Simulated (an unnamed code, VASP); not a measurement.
Given: the input of a run of the unnamed code on TiO2.

input.yaml

```yaml
crystal:
  lattice:
    - [1.474097, -4.79653, 0.0]
    - [1.474097, 4.79653, 0.0]
    - [0.0, 0.0, 10.235223]
  atoms:
    - { symbol: Ti, position: [0.866913, 0.133087, 0.583142] }
    - { symbol: Ti, position: [0.133087, 0.866913, 0.416858] }
    - { symbol: Ti, position: [0.866913, 0.133087, 0.916858] }
    - { symbol: Ti, position: [0.133087, 0.866913, 0.083142] }
    - { symbol: O, position: [0.5, 0.5, 0.5] }
    - { symbol: O, position: [0.5, 0.5, 0.0] }
    - { symbol: O, position: [0.934235, 0.065765, 0.75] }
    - { symbol: O, position: [0.065765, 0.934235, 0.25] }
    - { symbol: O, position: [0.7544, 0.2456, 0.102866] }
    - { symbol: O, position: [0.2456, 0.7544, 0.897134] }
    - { symbol: O, position: [0.2456, 0.7544, 0.602866] }
    - { symbol: O, position: [0.7544, 0.2456, 0.397134] }
hamiltonian:
  xc: pbe
  pseudopotentials: { kind: paw }
kpoints:
  mp_grid: { grid: [3, 3, 1] }
scf:
  occupations: { method: fermi_dirac, width: 0.05 }
output:
  forces: true
  stress: true
  eigenvalues: true
```

Potentials or basis: unnamed-code PAW.

Launch:

```sh
$ dft run input.yaml --threads 4 --pin off --max-ram 11264MiB --backend cpu --events-out ev --progress --plain --runs-dir out
```

Problem. Translate it to VASP 6.6.1. Potentials there: VASP PAW PBE potentials, release 64 (Ti_sv, O_h).

Solution. As run (the cutoff follows the program's own potentials):

File INCAR:

```
SYSTEM = TiO2
PREC = Accurate
ENCUT = 1340
EDIFF = 1E-6
ISMEAR = -1
SIGMA = 0.05
LREAL = .FALSE.
LASPH = .TRUE.
NELM = 120
ALGO = Normal
ISIF = 2
LWAVE = .FALSE.
LCHARG = .FALSE.
GGA = PE
NBANDS = 60
GGA_COMPAT = .FALSE.
```

KPOINTS

```
regular mesh
0
G
  3 3 1
  0 0 0
```

POSCAR

```
TiO2
1.0
    1.4740970000     -4.7965300000      0.0000000000
    1.4740970000      4.7965300000      0.0000000000
    0.0000000000      0.0000000000     10.2352230000
Ti O
4 8
Direct
    0.8669130000      0.1330870000      0.5831420000
    0.1330870000      0.8669130000      0.4168580000
    0.8669130000      0.1330870000      0.9168580000
    0.1330870000      0.8669130000      0.0831420000
    0.5000000000      0.5000000000      0.5000000000
    0.5000000000      0.5000000000      0.0000000000
    0.9342350000      0.0657650000      0.7500000000
    0.0657650000      0.9342350000      0.2500000000
    0.7544000000      0.2456000000      0.1028660000
    0.2456000000      0.7544000000      0.8971340000
    0.2456000000      0.7544000000      0.6028660000
    0.7544000000      0.2456000000      0.3971340000
```

Potentials or basis: VASP PAW PBE potentials, release 64 (Ti_sv, O_h).

Command:

```bash
$ cat potpaw_PBE.64/Ti_sv/POTCAR potpaw_PBE.64/O_h/POTCAR > POTCAR
$ mpirun -np 1 vasp_std > vasp.out
```

Both were run:

|  | VASP | unnamed code | unnamed code less VASP |
| --- | --- | --- | --- |
| gap on the k mesh at the Fermi level (eV) | 2.78 | 2.80 | +0.015 |
| least direct gap on the mesh (eV) | 2.81 | 2.82 | +0.015 |
| pressure (GPa) | -1.0 | -1.3 | -0.33 |
| traceless stress, the component that is largest in VASP (GPa) | -0.58 | -0.53 | +0.051 |
| rms of the force components (eV/Å) | 0.060 | 0.092 | +0.0316 |

Atom by atom the forces differ by 0.032 eV/Å (rms over components).

The k mesh is coarse, so the values compare programs but aren't converged. Noted on the unnamed code's run: odd divisions of the mesh miss points on the zone boundary, where band edges often lie, so the gap on the mesh can be too wide.

Run times:

- unnamed code: 1 s of wall time on 4 threads of an Arm Neoverse V1, started by `dft run input.yaml --threads 4 --pin off --max-ram 11264MiB --backend cpu --events-out ev --progress --plain --runs-dir out`.

Each time is that of a single run on a shared host, so it is rough. A run may also have computed things that aren't shown. The unnamed code was a development build.
